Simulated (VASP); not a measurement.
A run of VASP 6.6.1:

The input INCAR:

```
PREC = Accurate
ENCUT = 600
EDIFF = 1E-6
ISMEAR = -1
SIGMA = 0.05
LREAL = F
LASPH = T
NELM = 120
ALGO = Normal
ISIF = 2
LWAVE = F
LCHARG = F
GGA = PS
NBANDS = 14
GGA_COMPAT = F
```

The input KPOINTS:

```
Automatic mesh
0
Gamma
  10 10 10
```

The input POSCAR:

```
TaC
1.0
    0.0000000000      2.2080800874      2.2080800874
    2.2080800874      0.0000000000      2.2080800874
    2.2080800874      2.2080800874      0.0000000000
Ta C
1 1
Direct
    0.0000000000      0.0000000000      0.0000000000
    0.5000000000      0.5000000000      0.5000000000
```

Potentials or basis: VASP PAW PBE potentials, release 64 (Ta_pv, C).

Run with:

```console
$ cat potpaw_PBE.64/Ta_pv/POTCAR potpaw_PBE.64/C/POTCAR > POTCAR
$ mpirun -np 1 vasp_std > vasp.out
```

Hardware: 1 thread of Intel(R) Xeon(R) Platinum 8488C (Sapphire Rapids) (shared host).

**Question.** Estimate the wall time of this run.

**Answer.** Run time: 25 s on 1 thread of Intel(R) Xeon(R) Platinum 8488C (Sapphire Rapids), on a shared host, peak memory 0.17 GiB. Counts: scf iterations 12, k points 47.
